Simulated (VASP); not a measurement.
# In2WSe3 (P-6m2) in VASP: notebook

Runs on In2WSe3. Level: PBE. Tasks: single point, relaxation of shape and atoms at fixed volume.

Program: VASP 6.6.1. These are calculated values, not measurements. Logs are shortened: lines on timing, memory, paths and dates and some standing lists are left out, and cuts for length are marked.

### 1 The cell of the first run

It takes space group P-6m2 (No. 187, hexagonal). Conventional cell: a = 3.409 Å, b = 3.409 Å, c = 15.235 Å, α = 90.00°, β = 90.00°, γ = 120.00°. In (site symmetry 3m) has 3 Se at 2.97 Å and 6 In at 3.41 Å within 3.9 Å. W (site symmetry -6m2) has 6 Se at 2.57 Å and 6 W at 3.41 Å within 3.5 Å. Within 3.5 Å of Se (site symmetry 3m) lie 3 W at 2.57 Å and 7 Se at 3.29 to 3.41 Å. Se (site symmetry -6m2) has 6 In at 2.97 Å and 6 Se at 3.41 Å within 3.9 Å.

### 2 Single point, PBE

File INCAR:

```
PREC = Accurate ; ENCUT = 500
EDIFF = 1E-6 ; ISMEAR = 0
SIGMA = 0.15 ; LREAL = False
LASPH = True ; NELM = 120
ALGO = Normal ; ISIF = 2
LWAVE = False ; LCHARG = True
GGA = PE ; LELF = True
LVHAR = True ; NBANDS = 38
GGA_COMPAT = False
```

File KPOINTS:

```
Automatic mesh
0
Gamma
  4 4 1
```

File POSCAR:

```
In2WSe3
1.0
    3.4091312386      0.0000000000      0.0000000000
   -1.7045656193      2.9523942575      0.0000000000
    0.0000000000      0.0000000000     15.2352288600
In W Se
2 1 3
Direct
    0.6666666667      0.3333333333      0.6458626777
    0.6666666667      0.3333333333      0.3541373223
    0.0000000000      0.0000000000      0.0000000000
    0.3333333333      0.6666666667      0.8919421248
    0.3333333333      0.6666666667      0.1080578752
    0.0000000000      0.0000000000      0.5000000000
```

Potentials or basis: VASP PAW PBE potentials, release 64 (In_d, W_sv, Se).

The run is started by

```console
cat potpaw_PBE.64/In_d/POTCAR potpaw_PBE.64/W_sv/POTCAR potpaw_PBE.64/Se/POTCAR > POTCAR
mpirun -np 1 vasp_std > vasp.out
```

OUTCAR:

```text
PREC = Accurate
   ENCUT = 500
   EDIFF = 1E-6
   ISMEAR = 0
   LREAL = False
   LASPH = True
   NELM = 120
   ISIF = 2
   GGA = PE

 ion  position               nearest neighbor table
   1  0.667  0.333  0.646-   6 2.97   6 2.97   6 2.97
   2  0.667  0.333  0.354-   6 2.97   6 2.97   6 2.97
   3  0.000  0.000  0.000-   4 2.57   5 2.57   4 2.57   5 2.57   4 2.57   5 2.57
   4  0.333  0.667  0.892-   3 2.57   3 2.57   3 2.57
   5  0.333  0.667  0.108-   3 2.57   3 2.57   3 2.57
   6  0.000  0.000  0.500-   1 2.97   2 2.97   1 2.97   2 2.97   1 2.97   2 2.97

  LATTYP: Found a hexagonal cell.
 ALAT       =     3.4091312386
 C/A-ratio  =     4.4689475980

  Lattice vectors:

 A1 = (   3.4091312386,   0.0000000000,   0.0000000000)
 A2 = (  -1.7045656193,   2.9523942575,   0.0000000000)
 A3 = (   0.0000000000,   0.0000000000,  15.2352288600)

Analysis of symmetry for initial positions (statically):
=====================================================================
 Subroutine PRICEL returns:
 Original cell was already a primitive cell.

 Routine SETGRP: Setting up the symmetry group for a
 hexagonal supercell.

 Subroutine GETGRP returns: Found 12 space group operations
 (whereof 12 operations were pure point group operations)
 out of a pool of 24 trial point group operations.

The static configuration has the point symmetry D_3h.

Analysis of symmetry for dynamics (positions and initial velocities):
=====================================================================
 Subroutine PRICEL returns:
 Original cell was already a primitive cell.

 Routine SETGRP: Setting up the symmetry group for a
 hexagonal supercell.

 Subroutine GETGRP returns: Found 12 space group operations
 (whereof 12 operations were pure point group operations)
 out of a pool of 24 trial point group operations.

The dynamic configuration has the point symmetry D_3h.

 Subroutine INISYM returns: Found 12 space group operations
 (whereof 12 operations are pure point group operations),
 and found     1 'primitive' translations

----------------------------------------------------------------------------------------

                                     Primitive cell

  volume of cell :     153.3441

  direct lattice vectors                    reciprocal lattice vectors
     3.409131239  0.000000000  0.000000000     0.293329863  0.169354076  0.000000000
    -1.704565619  2.952394257  0.000000000     0.000000000  0.338708151  0.000000000
     0.000000000  0.000000000 15.235228860     0.000000000  0.000000000  0.065637347

  length of vectors
     3.409131239  3.409131239 15.235228860     0.338708151  0.338708151  0.065637347

  position of ions in fractional coordinates (direct lattice)
     0.666666667  0.333333333  0.645862678
     0.666666667  0.333333333  0.354137322
     0.000000000  0.000000000  0.000000000
     0.333333333  0.666666667  0.891942125
     0.333333333  0.666666667  0.108057875
     0.000000000  0.000000000  0.500000000

  ion indices of the primitive-cell ions
   primitive index   ion index
                 1           1
                 2           2
                 3           3
                 4           4
                 5           5
                 6           6

----------------------------------------------------------------------------------------

 KPOINTS: Automatic mesh

Automatic generation of k-mesh.
 Grid dimensions read from file:
 generate k-points for:    4    4    1

 Generating k-lattice:

  Cartesian coordinates                     Fractional coordinates (reciprocal lattice)
     0.073332466  0.042338519  0.000000000     0.250000000  0.000000000  0.000000000
     0.000000000  0.084677038  0.000000000     0.000000000  0.250000000  0.000000000
     0.000000000  0.000000000  0.065637347     0.000000000  0.000000000  1.000000000

  Length of vectors
     0.084677038  0.084677038  0.065637347

  Shift w.r.t. Gamma in fractional coordinates (k-lattice)
     0.000000000  0.000000000  0.000000000

 Subroutine IBZKPT returns following result:
 ===========================================

 Found      4 irreducible k-points:

 Following reciprocal coordinates:
            Coordinates               Weight
  0.000000  0.000000  0.000000      1.000000
  0.250000  0.000000  0.000000      6.000000
  0.500000  0.000000  0.000000      3.000000
  0.250000  0.250000  0.000000      6.000000
   k-points           NKPTS =      4   k-points in BZ     NKDIM =      4   number of bands    NBANDS=     38
   number of dos      NEDOS =    301   number of ions     NIONS =      6
   total plane-waves  NPLWV =  87808
   dimension x,y,z NGX =    28 NGY =   28 NGZ =  112
   dimension x,y,z NGXF=    56 NGYF=   56 NGZF=  224
   ions per type =               2   1   3
   NGX,Y,Z   is equivalent  to a cutoff of  13.65, 13.65, 12.22 a.u.
   NGXF,Y,Z  is equivalent  to a cutoff of  27.31, 27.31, 24.44 a.u.
 SYSTEM =  unknown system
   PREC   = accura    normal or accurate (medium, high low for compatibility)
   ISTART =      0    job   : 0-new  1-cont  2-samecut
   ICHARG =      2    charge: 1-file 2-atom 10-const
   ISPIN  =      1    spin polarized calculation?
   LNONCOLLINEAR =      F non collinear calculations
   LSORBIT =      F    spin-orbit coupling
   LASPH  =      T    aspherical Exc in radial PAW
   ENCUT  =  500.0 eV  36.75 Ry    6.06 a.u.   6.22  6.22 27.78*2*pi/ulx,y,z
   NELM   =    120;   NELMIN=  2; NELMDL= -5     # of ELM steps
   EDIFF  = 0.1E-05   stopping-criterion for ELM
   LREAL  =      F    real-space projection
   EDIFFG = 0.1E-04   stopping-criterion for IOM
   NSW    =      0    number of steps for IOM
   IBRION =     -1    ionic relax: 0-MD 1-quasi-New 2-CG
   NFREE  =      0    steps in history (QN), initial steepest desc. (CG)
   ISIF   =      2    stress and relaxation
   ISYM   =      2    0-nonsym 1-usesym 2-fastsym
   POTIM  = 0.5000    time-step for ionic-motion
   TEBEG  =    0.0;   TEEND  =   0.0 temperature during run
   PSTRESS=    0.0 pullay stress
   NELECT =      58.0000    total number of electrons
   NUPDOWN=      -1.0000    fix difference up-down
   EMIN   =  10.00;   EMAX   =-10.00  energy-range for DOS
   EFERMI =   0.00;   METHOD = LEGACY
   ISMEAR =     0;   SIGMA  =   0.15  broadening in eV -4-tet -1-fermi 0-gaus
   EFERMI_NEDOS =   21; number of points for ismear=-14 and -15
   IALGO  =     38    algorithm
   IMIX   =      4    mixing-type and parameters
     AMIX     =   0.40;   BMIX     =  1.00
     AMIX_MAG =   1.60;   BMIX_MAG =  1.00
  volume/ion in A,a.u.               =      25.56       172.47
  Fermi-wavevector in a.u.,A,eV,Ry     =   1.183937  2.237316 19.071369  1.401706
  Thomas-Fermi vector in A             =   2.320161
   LORBIT       =      0    0 simple, 1 ext, 2 COOP (PROOUT), +10 PAW based schemes
   GGA     = PE    functional components
   LHFCALC =     F    Hartree Fock is set to
   AEXX    =    0.0000 exact exchange contribution
   IVDW    =     0    specifies the selected vdW correction
   LEPSILON=     F    determine dielectric tensor
   LRPA    =     F    only Hartree local field effects (RPA)
 non-spin polarized calculation
 Gauss-broadening in eV      SIGMA  =   0.15
  energy-cutoff  :      500.00
  volume of cell :      153.34
 maximum number of plane-waves:      3943
 NGX is ok and might be reduce to    28

 number of electron      58.0000007 magnetization

 Free energy of the ion-electron system (eV)
  ---------------------------------------------------
  ext. energy  EPLUGINS =         0.00000000
  ---------------------------------------------------
  free energy    TOTEN  =       -30.43021052 eV

  energy without entropy =      -30.41033500  energy(sigma->0) =      -30.42027276

 E-fermi :   5.5667     XC(G=0):  -9.6915

 val. band max:        5.4640512121   @ k =   0.2500   0.0000   0.0000
 cond. band min:       6.2902524894   @ k =   0.0000   0.0000   0.0000
 fundamental gap:      0.8262012772
 Fermi energy:         5.5666617646

 k-point     1 :       0.0000    0.0000    0.0000
  band No.  band energies     occupation
      1     -69.7672      2.00000
      2     -33.9295      2.00000
      3     -33.9076      2.00000
      4     -33.9076      2.00000
      5     -10.0976      2.00000
      6      -9.0543      2.00000
[... 30 lines left out ...]
     37      12.0668      0.00000
     38      12.1448      0.00000

 k-point     2 :       0.2500    0.0000    0.0000
  band No.  band energies     occupation
      1     -69.7642      2.00000
      2     -33.9863      2.00000
      3     -33.9263      2.00000
      4     -33.9146      2.00000
      5      -9.3688      2.00000
      6      -9.0591      2.00000
[... 30 lines left out ...]
     37      10.7292      0.00000
     38      10.9884      0.00000

 k-point     3 :       0.5000    0.0000    0.0000
  band No.  band energies     occupation
      1     -69.7612      2.00000
      2     -34.0638      2.00000
      3     -33.9449      2.00000
      4     -33.8996      2.00000
      5      -9.1282      2.00000
      6      -9.0685      2.00000
[... 30 lines left out ...]
     37       8.9286      0.00000
     38      10.1803      0.00000

 k-point     4 :       0.2500    0.2500    0.0000
  band No.  band energies     occupation
      1     -69.7612      2.00000
      2     -34.0351      2.00000
      3     -33.9741      2.00000
      4     -33.8996      2.00000
      5      -9.0692      2.00000
      6      -8.9532      2.00000
[... 30 lines left out ...]
     37       8.7344      0.00000
     38      10.1107      0.00000

------------------------ aborting loop because EDIFF is reached ----------------------------------------

  FORCE on cell =-STRESS in cart. coord.  units (eV):
  Direction    XX          YY          ZZ          XY          YZ          ZX
  --------------------------------------------------------------------------------------
  -------------------------------------------------------------------------------------
  Total       -0.0454804     -0.0454804      0.4919500      0.0000000      0.0000000     -0.0000000
  in kB       -0.4751902     -0.4751902      5.1400158      0.0000000      0.0000000     -0.0000000
  external PRESSURE =       1.3965452 kB  Pullay stress =       0.0000000 kB

 VOLUME and BASIS-vectors are now :
 -----------------------------------------------------------------------------
  energy-cutoff  :      500.00
  volume of cell :      153.34
      direct lattice vectors                 reciprocal lattice vectors
     3.409131239  0.000000000  0.000000000     0.293329863  0.169354076  0.000000000
    -1.704565619  2.952394257  0.000000000     0.000000000  0.338708151  0.000000000
     0.000000000  0.000000000 15.235228860     0.000000000  0.000000000  0.065637347

 POSITION                                       TOTAL-FORCE (eV/Angst)
 -----------------------------------------------------------------------------------
      1.70457      0.98413      9.83987        -0.000000     -0.000000     -0.022288
      1.70457      0.98413      5.39536        -0.000000      0.000000      0.022288
      0.00000      0.00000      0.00000         0.000000     -0.000000      0.000000
     -0.00000      1.96826     13.58894         0.000000      0.000000     -0.019931
     -0.00000      1.96826      1.64629        -0.000000      0.000000      0.019931
      0.00000      0.00000      7.61761         0.000000      0.000000      0.000000
 -----------------------------------------------------------------------------------
    total drift:                                0.000000     -0.000000      0.000000

  FREE ENERGIE OF THE ION-ELECTRON SYSTEM (eV)
  ---------------------------------------------------
  free  energy   TOTEN  =       -30.4302105230 eV

  energy  without entropy=      -30.4103350024  energy(sigma->0) =      -30.42027276
```

Run time: 51 s. Hardware: 1 thread of Intel Xeon 8481C, shared host; peak memory 0.28 GiB.

Results:

| Quantity | Value |
| --- | --- |
| Free energy | -30.4302 eV |
| Pressure | 0.1 GPa |
| Largest force | 0.022 eV/Å |
| Band gap on the k mesh | zero (bands 29 and 30 overlap by 1.39 eV) |

Forces in eV/Å, atoms in the order of the input:
```
In   0.000  0.000 -0.022
In   0.000  0.000  0.022
W    0.000  0.000  0.000
Se   0.000  0.000 -0.020
Se   0.000  0.000  0.020
Se   0.000  0.000  0.000
```

Caveat: the k points lie up to 0.53 Å⁻¹ apart, too coarse for converged energies and pressures of a metal; spin-orbit coupling is left out, which moves the levels of the heavy elements.

### 3 Relaxation of shape and atoms at fixed volume, PBE (24.62 Å³/atom)

This run uses another cell than the first one, of 24.62 Å³/atom.

File INCAR:

```
SYSTEM = In2WSe3
PREC = Accurate
ENCUT = 500
EDIFF = 1E-7
ISMEAR = 0
SIGMA = 0.1
LREAL = .FALSE.
LASPH = .TRUE.
NELM = 120
ALGO = Normal
ISIF = 4
LWAVE = .FALSE.
LCHARG = .FALSE.
GGA = PE
IBRION = 2
NSW = 50
EDIFFG = -0.01
GGA_COMPAT = .FALSE.
NELMIN = 4
```

File KPOINTS:

```
Automatic mesh
0
G
  12 12 2
  0 0 0
```

File POSCAR:

```
In2WSe3
1.0
    3.4272582858      0.0000000000      0.0000000000
   -1.7136291429      2.9680927408      0.0000000000
    0.0000000000      0.0000000000     14.5196093383
In W Se
2 1 3
Direct
    0.6666666667      0.3333333333      0.6411053220
    0.6666666667      0.3333333333      0.3588946780
    0.0000000000      0.0000000000      0.0000000000
    0.3333333333      0.6666666667      0.8891520310
    0.3333333333      0.6666666667      0.1108479690
    0.0000000000      0.0000000000      0.5000000000
```

Potentials or basis: VASP PAW PBE potentials, release 64 (In_d, W_sv, Se).

The run is started by

```console
cat potpaw_PBE.64/In_d/POTCAR potpaw_PBE.64/W_sv/POTCAR potpaw_PBE.64/Se/POTCAR > POTCAR
mpirun -np 1 vasp_std > vasp.out
```

It took 32 min on 1 thread of Oxide Virtual Turin-like, shared host; peak memory 0.37 GiB.

It converged, with:

* Free energy: -30.2187 eV
* Energy gained by relaxing: 5.5 meV/atom
* Ionic steps: 11
* Pressure after relaxing: 1.2 GPa
* Largest force after relaxing: 0.008 eV/Å
* Band gap on the k mesh: zero (bands 29 and 30 overlap by 0.70 eV)

Forces in eV/Å, atoms in the order of the input:
```
In   0.000  0.000 -0.008
In   0.000  0.000  0.008
W    0.000  0.000  0.000
Se   0.000  0.000  0.005
Se   0.000  0.000 -0.005
Se   0.000  0.000  0.000
```

Step by step:
```tsv
step	energy change (eV)	largest force (eV/Å)	pressure (GPa)	volume (Å³)
1	0.0000	0.5548	3.34	147.70
2	-0.0202	0.1729	2.20	147.70
3	-0.0205	0.1693	2.03	147.70
4	-0.0253	0.1319	1.87	147.70
5	-0.0327	0.0206	1.40	147.70
6	-0.0331	0.0163	1.29	147.70
7	-0.0331	0.0171	1.27	147.70
8	-0.0331	0.0113	1.23	147.70
9	-0.0331	0.0115	1.22	147.70
10	-0.0332	0.0113	1.22	147.70
11	-0.0333	0.0077	1.24	147.70
```

Final structure:
```
CELL_PARAMETERS angstrom
3.45225 0.00000 0.00000
-1.72613 2.98974 0.00000
0.00000 0.00000 14.31012
ATOMIC_POSITIONS crystal
In 0.66667 0.33333 0.64508
In 0.66667 0.33333 0.35492
W 0.00000 0.00000 0.00000
Se 0.33333 0.66667 0.88588
Se 0.33333 0.66667 0.11412
Se 0.00000 0.00000 0.50000
```

Levels at points of the mesh, in eV from the Fermi level:
```csv
k point,band 25,band 26,band 27,band 28,band 29,band 30,band 31,band 32,band 33,band 34
"(0.00, 0.00, 0.00)",-2.57,-1.22,-1.01,0.33,0.33,1.53,1.53,1.78,1.78,2.10
"(0.50, 0.00, 0.00)",-2.52,-2.36,-2.02,-1.59,-1.12,-0.36,0.87,1.09,1.23,2.58
"(0.00, 0.00, 0.50)",-2.57,-2.40,-0.62,0.33,0.33,1.53,1.53,1.78,1.78,2.68
"(0.50, 0.00, 0.50)",-3.01,-2.36,-1.87,-1.56,-1.12,-0.32,0.87,0.96,1.30,2.48
```

Caveat: spin-orbit coupling is left out, which moves the levels of the heavy elements.

### 4 Relaxation of shape and atoms at fixed volume, PBE (25.43 Å³/atom)

This run uses another cell than the first one, of 25.43 Å³/atom.

File INCAR:

```
SYSTEM = In2WSe3
ALGO     = Normal         ! electronic algorithm
EDIFF    = 1E-7           ! SCF threshold, eV
EDIFFG   = -0.01          ! ionic threshold
ENCUT    = 500            ! plane-wave cutoff, eV
GGA      = PE             ! functional
GGA_COMPAT= .False.      
IBRION   = 2              ! ionic algorithm
ISIF     = 4              ! what is computed and relaxed
ISMEAR   = 0              ! smearing method
LASPH    = .True.         ! aspherical terms in the spheres
LCHARG   = .False.        ! write CHGCAR
LREAL    = .False.        ! projectors in reciprocal space
LWAVE    = .False.        ! write WAVECAR
NELM     = 120            ! most SCF steps
NELMIN   = 4            
NSW      = 50             ! ionic steps
PREC     = Accurate       ! precision mode
SIGMA    = 0.1            ! smearing width, eV
```

File KPOINTS:

```
k-points
0
Gamma
  12 12 2
  0 0 0
```

File POSCAR:

```
In2WSe3
1.0
    3.4381858008      0.0000000000      0.0000000000
   -1.7190929004      2.9775562464      0.0000000000
    0.0000000000      0.0000000000     14.9030918489
In W Se
2 1 3
Direct
    0.6666666667      0.3333333333      0.6373937753
    0.6666666667      0.3333333333      0.3626062247
    0.0000000000      0.0000000000      0.0000000000
    0.3333333333      0.6666666667      0.8921504387
    0.3333333333      0.6666666667      0.1078495613
    0.0000000000      0.0000000000      0.5000000000
```

The run is started by

```console
cat potpaw_PBE.64/In_d/POTCAR potpaw_PBE.64/W_sv/POTCAR potpaw_PBE.64/Se/POTCAR > POTCAR
mpirun -np 1 vasp_std > vasp.out
```

It took 19 min on 1 thread of Oxide Virtual Turin-like, shared host; peak memory 0.37 GiB.

Results (log left out):

```yaml
Free_energy: -30.2477 eV
Energy_gained_by_relaxing: 5.5 meV/atom
Ionic_steps: 7
Pressure_after_relaxing: 0.6 GPa
Largest_force_after_relaxing: 0.010 eV/Å
Band_gap_on_the_k_mesh: zero (bands 29 and 30 overlap by 0.66 eV)
```

Forces in eV/Å, atoms in the order of the input:
```
In   0.000  0.000 -0.010
In   0.000  0.000  0.010
W    0.000  0.000  0.000
Se   0.000  0.000  0.002
Se   0.000  0.000 -0.002
Se   0.000  0.000  0.000
```

Step by step:
| step | energy change (eV) | largest force (eV/Å) | pressure (GPa) | volume (Å³) |
| --- | --- | --- | --- | --- |
| 1 | 0.0000 | 0.5365 | 2.71 | 152.57 |
| 2 | -0.0189 | 0.1585 | 1.63 | 152.57 |
| 3 | -0.0192 | 0.1534 | 1.48 | 152.57 |
| 4 | -0.0241 | 0.1195 | 1.31 | 152.57 |
| 5 | -0.0324 | 0.0236 | 0.83 | 152.57 |
| 6 | -0.0332 | 0.0199 | 0.64 | 152.57 |
| 7 | -0.0333 | 0.0098 | 0.60 | 152.57 |

Final structure:
```
In W Se
1.0
     3.46611    0.00000    0.00000
    -1.73305    3.00174    0.00000
     0.00000    0.00000   14.66396
In W Se
2 1 3
Direct
  0.66667 0.33333 0.64144
  0.66667 0.33333 0.35856
  0.00000 0.00000 0.00000
  0.33333 0.66667 0.88891
  0.33333 0.66667 0.11109
  0.00000 0.00000 0.50000
```

Levels at points of the mesh, in eV from the Fermi level:
| k point | band 27 | band 28 | band 29 | band 30 | band 31 | band 32 |
| --- | --- | --- | --- | --- | --- | --- |
| (0.00, 0.00, 0.00) | -0.97 | 0.29 | 0.29 | 1.53 | 1.53 | 1.78 |
| (0.50, 0.00, 0.00) | -1.95 | -1.58 | -1.14 | -0.37 | 0.84 | 1.15 |
| (0.00, 0.00, 0.50) | -0.67 | 0.29 | 0.29 | 1.53 | 1.53 | 1.78 |
| (0.50, 0.00, 0.50) | -1.85 | -1.56 | -1.14 | -0.34 | 0.84 | 1.03 |

Caveat: spin-orbit coupling is left out, which moves the levels of the heavy elements.

### 5 Overview

| task | cell | k mesh | smearing | gap on the mesh (eV) | pressure (GPa) | largest force (eV/Å) |
| --- | --- | --- | --- | --- | --- | --- |
| single point | a = 3.409, b = 3.409, c = 15.235 Å, angles 90.0, 90.0, 120.0°, 6 atoms, atomic positions A | 4 × 4 × 1 | gaussian 0.15 eV | none | 0.1 | 0.02 |
| relaxation of shape and atoms at fixed volume | relaxed from a = 3.427, b = 3.427, c = 14.520 Å, angles 90.0, 90.0, 120.0°, 6 atoms, atomic positions B | 12 × 12 × 2 | gaussian 0.1 eV | none | 1.2 | 0.01 |
| relaxation of shape and atoms at fixed volume | relaxed from a = 3.438, b = 3.438, c = 14.903 Å, angles 90.0, 90.0, 120.0°, 6 atoms, atomic positions C | 12 × 12 × 2 | gaussian 0.1 eV | none | 0.6 | 0.01 |

Alike in all rows: level PBE; potentials or basis VASP PAW PBE potentials, release 64 (In_d, W_sv, Se); no spin polarisation; cutoff (eV) 500.

Caveats: some runs use coarse meshes; spin-orbit coupling is left out, which moves the levels of the heavy elements.

Absolute energies hang on the potentials; compare differences alone.

The gap in the log of VASP goes by the Fermi energy; the results here count the filled bands.